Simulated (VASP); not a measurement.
# Pd (P6_3/mmc) in VASP: single point with r2SCAN

Aim: the single point of Pd with r2SCAN.

Everything below comes from runs of VASP 6.6.1. Logs are shortened: lines on timing, memory, paths and dates and some standing lists are left out, and cuts for length are marked.

### Step 1. The cell of the first run

It takes space group P6_3/mmc (No. 194, hexagonal). The conventional cell has a = 2.747 Å, b = 2.747 Å, c = 4.598 Å, α = 90.00°, β = 90.00°, γ = 120.00°. Pd (site symmetry -6m2) has 12 Pd at 2.75 to 2.79 Å within 3.6 Å.

This isn't the form of Pd at room conditions, which is fcc.

### Step 2. Single point, r2SCAN

POSCAR reads:

```
Pd
1.0
    2.7474423288      0.0000000000      0.0000000000
   -1.3737211644      2.3793548522      0.0000000000
    0.0000000000      0.0000000000      4.5975913566
Pd
2
Direct
    0.3333333333      0.6666666667      0.2500000000
    0.6666666667      0.3333333333      0.7500000000
```

INCAR.step1 reads:

```
ALGO = Normal
EDIFF = 1E-5
ENCUT = 550
GGA = PE
GGA_COMPAT = False
ISMEAR = -1
LASPH = True
LCHARG = False
LREAL = False
LWAVE = True
NBANDS = 17
NELM = 120
PREC = Accurate
SIGMA = 0.1
```

INCAR.step2 reads:

```
ALGO = Normal
EDIFF = 1E-6
ENCUT = 550
GGA_COMPAT = False
ISIF = 2
ISMEAR = -1
ISTART = 1
LASPH = True
LCHARG = True
LELF = True
LMIXTAU = True
LREAL = False
LVHAR = True
LWAVE = False
METAGGA = R2SCAN
NBANDS = 17
NELM = 120
PREC = Accurate
SIGMA = 0.1
```

KPOINTS reads:

```
k-points
0
Gamma
  7 7 4
```

Potentials or basis: VASP PAW PBE potentials, release 64 (Pd).

Started as:

```bash
> cat potpaw_PBE.64/Pd/POTCAR > POTCAR
> cp INCAR.step1 INCAR
> mpirun -np 1 vasp_std > vasp.out
> cp INCAR.step2 INCAR
> mpirun -np 1 vasp_std > vasp.out
```

OUTCAR:

```text
EDIFF = 1E-6
   ENCUT = 550
   ISIF = 2
   ISMEAR = -1
   ISTART = 1
   LASPH = True
   LREAL = False
   METAGGA = R2SCAN
   NELM = 120
   PREC = Accurate

 ion  position               nearest neighbor table
   1  0.333  0.667  0.250-   2 2.79   2 2.79   2 2.79   2 2.79   2 2.79   2 2.79
   2  0.667  0.333  0.750-   1 2.79   1 2.79   1 2.79   1 2.79   1 2.79   1 2.79

  LATTYP: Found a hexagonal cell.
 ALAT       =     2.7474423288
 C/A-ratio  =     1.6734077758

  Lattice vectors:

 A1 = (   2.7474423288,   0.0000000000,   0.0000000000)
 A2 = (  -1.3737211644,   2.3793548522,   0.0000000000)
 A3 = (   0.0000000000,   0.0000000000,   4.5975913566)

Analysis of symmetry for initial positions (statically):
=====================================================================
 Subroutine PRICEL returns:
 Original cell was already a primitive cell.

 Routine SETGRP: Setting up the symmetry group for a
 hexagonal supercell.

 Subroutine GETGRP returns: Found 24 space group operations
 (whereof 12 operations were pure point group operations)
 out of a pool of 24 trial point group operations.

The static configuration has the point symmetry D_3d.
 The point group associated with its full space group is D_6h.

Analysis of symmetry for dynamics (positions and initial velocities):
=====================================================================
 Subroutine PRICEL returns:
 Original cell was already a primitive cell.

 Routine SETGRP: Setting up the symmetry group for a
 hexagonal supercell.

 Subroutine GETGRP returns: Found 24 space group operations
 (whereof 12 operations were pure point group operations)
 out of a pool of 24 trial point group operations.

The dynamic configuration has the point symmetry D_3d.
 The point group associated with its full space group is D_6h.

 Subroutine INISYM returns: Found 24 space group operations
 (whereof 12 operations are pure point group operations),
 and found     1 'primitive' translations

----------------------------------------------------------------------------------------

                                     Primitive cell

  volume of cell :      30.0551

  direct lattice vectors                    reciprocal lattice vectors
     2.747442329  0.000000000  0.000000000     0.363974883  0.210140997  0.000000000
    -1.373721164  2.379354852  0.000000000     0.000000000  0.420281993  0.000000000
     0.000000000  0.000000000  4.597591357     0.000000000  0.000000000  0.217505194

  length of vectors
     2.747442329  2.747442329  4.597591357     0.420281993  0.420281993  0.217505194

  position of ions in fractional coordinates (direct lattice)
     0.333333333  0.666666667  0.250000000
     0.666666667  0.333333333  0.750000000

  ion indices of the primitive-cell ions
   primitive index   ion index
                 1           1
                 2           2

----------------------------------------------------------------------------------------

 KPOINTS: k-points

Automatic generation of k-mesh.
 Grid dimensions read from file:
 generate k-points for:    7    7    4

 Generating k-lattice:

  Cartesian coordinates                     Fractional coordinates (reciprocal lattice)
     0.051996412  0.030020142  0.000000000     0.142857143  0.000000000  0.000000000
     0.000000000  0.060040285  0.000000000     0.000000000  0.142857143  0.000000000
     0.000000000  0.000000000  0.054376299     0.000000000  0.000000000  0.250000000

  Length of vectors
     0.060040285  0.060040285  0.054376299

  Shift w.r.t. Gamma in fractional coordinates (k-lattice)
     0.000000000  0.000000000  0.000000000

 Subroutine IBZKPT returns following result:
 ===========================================

 Found     24 irreducible k-points:

 Following reciprocal coordinates:
            Coordinates               Weight
  0.000000  0.000000  0.000000      1.000000
  0.142857 -0.000000  0.000000      6.000000
  0.285714 -0.000000  0.000000      6.000000
  0.428571 -0.000000  0.000000      6.000000
  0.142857  0.142857  0.000000      6.000000
  0.285714  0.142857  0.000000     12.000000
[... 16 lines left out ...]
  0.428571  0.142857  0.500000      6.000000
  0.285714  0.285714  0.500000      6.000000
   k-points           NKPTS =     24   k-points in BZ     NKDIM =     24   number of bands    NBANDS=     17
   number of dos      NEDOS =    301   number of ions     NIONS =      2
   total plane-waves  NPLWV =  20736
   dimension x,y,z NGX =    24 NGY =   24 NGZ =   36
   dimension x,y,z NGXF=    48 NGYF=   48 NGZF=   72
   ions per type =               2
   NGX,Y,Z   is equivalent  to a cutoff of  14.52, 14.52, 13.02 a.u.
   NGXF,Y,Z  is equivalent  to a cutoff of  29.04, 29.04, 26.03 a.u.
 SYSTEM =  unknown system
   PREC   = accura    normal or accurate (medium, high low for compatibility)
   ISTART =      1    job   : 0-new  1-cont  2-samecut
   ICHARG =      0    charge: 1-file 2-atom 10-const
   ISPIN  =      1    spin polarized calculation?
   LNONCOLLINEAR =      F non collinear calculations
   LSORBIT =      F    spin-orbit coupling
   LASPH  =      T    aspherical Exc in radial PAW
   ENCUT  =  550.0 eV  40.42 Ry    6.36 a.u.   5.25  5.25  8.79*2*pi/ulx,y,z
   NELM   =    120;   NELMIN=  2; NELMDL=  0     # of ELM steps
   EDIFF  = 0.1E-05   stopping-criterion for ELM
   LREAL  =      F    real-space projection
   EDIFFG = 0.1E-04   stopping-criterion for IOM
   NSW    =      0    number of steps for IOM
   IBRION =     -1    ionic relax: 0-MD 1-quasi-New 2-CG
   NFREE  =      0    steps in history (QN), initial steepest desc. (CG)
   ISIF   =      2    stress and relaxation
   ISYM   =      2    0-nonsym 1-usesym 2-fastsym
   POTIM  = 0.5000    time-step for ionic-motion
   TEBEG  =    0.0;   TEEND  =   0.0 temperature during run
   PSTRESS=    0.0 pullay stress
   NELECT =      20.0000    total number of electrons
   NUPDOWN=      -1.0000    fix difference up-down
   EMIN   =  10.00;   EMAX   =-10.00  energy-range for DOS
   EFERMI =   0.00;   METHOD = LEGACY
   ISMEAR =    -1;   SIGMA  =   0.10  broadening in eV -4-tet -1-fermi 0-gaus
   EFERMI_NEDOS =   21; number of points for ismear=-14 and -15
   IALGO  =     38    algorithm
   IMIX   =      4    mixing-type and parameters
     AMIX     =   0.40;   BMIX     =  1.00
     AMIX_MAG =   1.60;   BMIX_MAG =  1.00
  volume/ion in A,a.u.               =      15.03       101.41
  Fermi-wavevector in a.u.,A,eV,Ry     =   1.429263  2.700915 27.793877  2.042792
  Thomas-Fermi vector in A             =   2.549235
   LORBIT       =      0    0 simple, 1 ext, 2 COOP (PROOUT), +10 PAW based schemes
   METAGGA = R2SCAN    functional components
   LHFCALC =     F    Hartree Fock is set to
   AEXX    =    0.0000 exact exchange contribution
   IVDW    =     0    specifies the selected vdW correction
   LEPSILON=     F    determine dielectric tensor
   LRPA    =     F    only Hartree local field effects (RPA)
 non-spin polarized calculation
  energy-cutoff  :      550.00
  volume of cell :       30.06
 maximum number of plane-waves:       890
 NGX is ok and might be reduce to    24

 number of electron      19.9999997 magnetization

 Free energy of the ion-electron system (eV)
  ---------------------------------------------------
  ext. energy  EPLUGINS =         0.00000000
  ---------------------------------------------------
  free energy    TOTEN  =       -45.91395030 eV

  energy without entropy =      -45.77314679  energy(sigma->0) =      -45.84354854

 E-fermi :   9.3503     XC(G=0): -13.9820

 val. band max:        9.3416814802   @ k =   0.2857   0.2857   0.2500
 cond. band min:       9.3703748437   @ k =   0.4286  -0.0000   0.0000
 fundamental gap:      0.0286933635
 Fermi energy:         9.3502875576

 k-point     1 :       0.0000    0.0000    0.0000
  band No.  band energies     occupation
      1       2.2660      2.00000
      2       4.0221      2.00000
      3       6.3467      2.00000
      4       6.5724      2.00000
      5       6.5724      2.00000
      6       6.9188      2.00000
[... 9 lines left out ...]
     16      29.7969      0.00000
     17      32.6103      0.00000

 k-point     2 :       0.1429   -0.0000    0.0000
  band No.  band energies     occupation
      1       2.9242      2.00000
      2       4.4551      2.00000
      3       6.0478      2.00000
      4       6.6561      2.00000
      5       6.9537      2.00000
      6       6.9807      2.00000
[... 9 lines left out ...]
     16      29.5543      0.00000
     17      29.6049      0.00000

 k-point     3 :       0.2857   -0.0000    0.0000
  band No.  band energies     occupation
      1       4.2255      2.00000
      2       4.6662      2.00000
      3       5.5305      2.00000
      4       6.2733      2.00000
      5       6.5844      2.00000
      6       6.9298      2.00000
[... 9 lines left out ...]
     16      27.1543      0.00000
     17      28.7557      0.00000

 k-point     4 :       0.4286   -0.0000    0.0000
  band No.  band energies     occupation
      1       4.1674      2.00000
      2       4.5755      2.00000
      3       4.7119      2.00000
      4       6.6202      2.00000
      5       6.8207      2.00000
      6       7.0711      2.00000
[... 9 lines left out ...]
     16      24.0408      0.00000
     17      24.2207      0.00000
[... 343 lines left out ...]
      1       4.6886      2.00000
      2       4.6886      2.00000
      3       5.5795      2.00000
      4       5.5795      2.00000
      5       7.0630      2.00000
      6       7.0630      2.00000
[... 9 lines left out ...]
     16      24.5570      0.00000
     17      26.4157      0.00000

 k-point    23 :       0.4286    0.1429    0.5000
  band No.  band energies     occupation
      1       4.5138      2.00000
      2       4.5138      2.00000
      3       5.3762      2.00000
      4       5.3762      2.00000
      5       7.1897      2.00000
      6       7.1897      2.00000
[... 9 lines left out ...]
     16      23.7776      0.00000
     17      27.2118      0.00000

 k-point    24 :       0.2857    0.2857    0.5000
  band No.  band energies     occupation
      1       5.0291      2.00000
      2       5.0291      2.00000
      3       5.8188      2.00000
      4       5.8188      2.00000
      5       6.5394      2.00000
      6       6.5394      2.00000
[... 9 lines left out ...]
     16      19.9999      0.00000
     17      28.4548      0.00000

------------------------ aborting loop because EDIFF is reached ----------------------------------------

  FORCE on cell =-STRESS in cart. coord.  units (eV):
  Direction    XX          YY          ZZ          XY          YZ          ZX
  --------------------------------------------------------------------------------------
  -------------------------------------------------------------------------------------
  Total        0.1495729      0.1495729      0.1315881      0.0000000      0.0000000      0.0000000
  in kB        7.9734306      7.9734306      7.0146963      0.0000000      0.0000000      0.0000000
  external PRESSURE =       7.6538525 kB  Pullay stress =       0.0000000 kB

 VOLUME and BASIS-vectors are now :
 -----------------------------------------------------------------------------
  energy-cutoff  :      550.00
  volume of cell :       30.06
      direct lattice vectors                 reciprocal lattice vectors
     2.747442329  0.000000000  0.000000000     0.363974883  0.210140997  0.000000000
    -1.373721164  2.379354852  0.000000000     0.000000000  0.420281993  0.000000000
     0.000000000  0.000000000  4.597591357     0.000000000  0.000000000  0.217505194

 POSITION                                       TOTAL-FORCE (eV/Angst)
 -----------------------------------------------------------------------------------
     -0.00000      1.58624      1.14940        -0.000000      0.000000      0.000000
      1.37372      0.79312      3.44819         0.000000     -0.000000      0.000000
 -----------------------------------------------------------------------------------
    total drift:                               -0.000000      0.000000     -0.000000

  FREE ENERGIE OF THE ION-ELECTRON SYSTEM (eV)
  ---------------------------------------------------
  free  energy   TOTEN  =       -45.9139502974 eV

  energy  without entropy=      -45.7731467904  energy(sigma->0) =      -45.84354854
```

Run time: 42 s. Hardware: 1 thread of Intel Xeon 8481C, shared host; peak memory 0.16 GiB.

What came out:

* Free energy: -45.9140 eV
* Pressure: 0.8 GPa
* Band gap on the k mesh: zero (bands 10 and 11 overlap by 0.81 eV)

Stress tensor (GPa, compression positive):
```
0.80 0.00 0.00
0.00 0.80 0.00
0.00 0.00 0.70
```

Levels at points of the mesh, in eV from the Fermi level:
| k point | band 7 | band 8 | band 9 | band 10 | band 11 | band 12 | band 13 | band 14 |
| --- | --- | --- | --- | --- | --- | --- | --- | --- |
| (0.00, 0.00, 0.00) | -2.43 | -1.71 | -1.71 | -0.29 | -0.29 | 1.07 | 7.14 | 17.99 |
| (0.00, 0.00, 0.50) | -2.82 | -2.82 | -0.76 | -0.76 | -0.76 | -0.76 | 14.49 | 14.49 |

Caveat: the k points lie up to 0.38 Å⁻¹ apart, too coarse for converged energies and pressures of a metal; the PAW data sets were made with another functional, which shifts forces and pressure a little.

The gap in the log of VASP goes by the Fermi energy; the results here count the filled bands.